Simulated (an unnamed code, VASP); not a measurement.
**One calculation of Al3GaN4, two programs**

```
CELL_PARAMETERS angstrom
4.78618 0.00000 0.00006
0.00000 2.96870 0.00000
-0.00313 0.00000 5.41039
ATOMIC_POSITIONS crystal
Al 0.50022 0.50000 0.16726
Al 0.00067 0.50000 0.83490
Al 0.00100 0.00000 0.33164
Ga 0.49949 0.00000 0.66620
N 0.11071 0.00000 0.66632
N 0.12268 0.50000 0.16713
N 0.62541 0.50000 0.84068
N 0.62341 0.00000 0.32586
```

Change from the starting cell: strain -0.050 along x and y, +0.000 along z, atoms carried along.

Alike in both runs: task single point; functional r2SCAN; k mesh 6 × 8 × 4; occupations gaussian, width 0.05 eV; no spin polarisation.

```csv
,VASP,unnamed code
version,VASP 6.6.1,unnamed code
potentials or method,"VASP PAW PBE potentials, release 64 (Al, Ga_d, N)","scalar-relativistic, plane waves, PAW"
plane-wave cutoff (eV),520,500
valence electrons in the cell,42,42
```

VASP gave:

| Quantity | Value |
| --- | --- |
| gap on the k mesh at the Fermi level (eV) | 4.86 |
| least direct gap on the mesh (eV) | 4.86 |
| pressure (GPa) | 26.7 |
| traceless stress, the component that is largest in VASP (GPa) | -15.70 |
| rms of the force components (eV/Å) | 0.500 |

What did the unnamed code give for the same quantities?

gap on the k mesh at the Fermi level (eV): 4.85; least direct gap on the mesh (eV): 4.85; pressure (GPa): 26.5; traceless stress, the component that is largest in VASP (GPa): -15.50; rms of the force components (eV/Å): 0.488.

VASP's potentials were made for PBE, not for r2SCAN. Atom by atom the forces differ by 0.033 eV/Å (rms over components).

Time and hardware:

|  | VASP | unnamed code |
| --- | --- | --- |
| wall time | not given | 16 s |
| run on | 1 core | 2 threads |
| processor | Intel Xeon 6975P-C (Granite Rapids) | Arm Neoverse V2 |
| launch command | `mpirun -np 1 vasp_std > vasp.out` | `dft run input.yaml --threads 2 --pin off --max-ram 5120MiB --backend cpu --events-out ev --progress --plain --runs-dir out` |

Each run was timed once on a shared host, so it is rough. A run may also have computed things that aren't shown. The unnamed code was a development build.
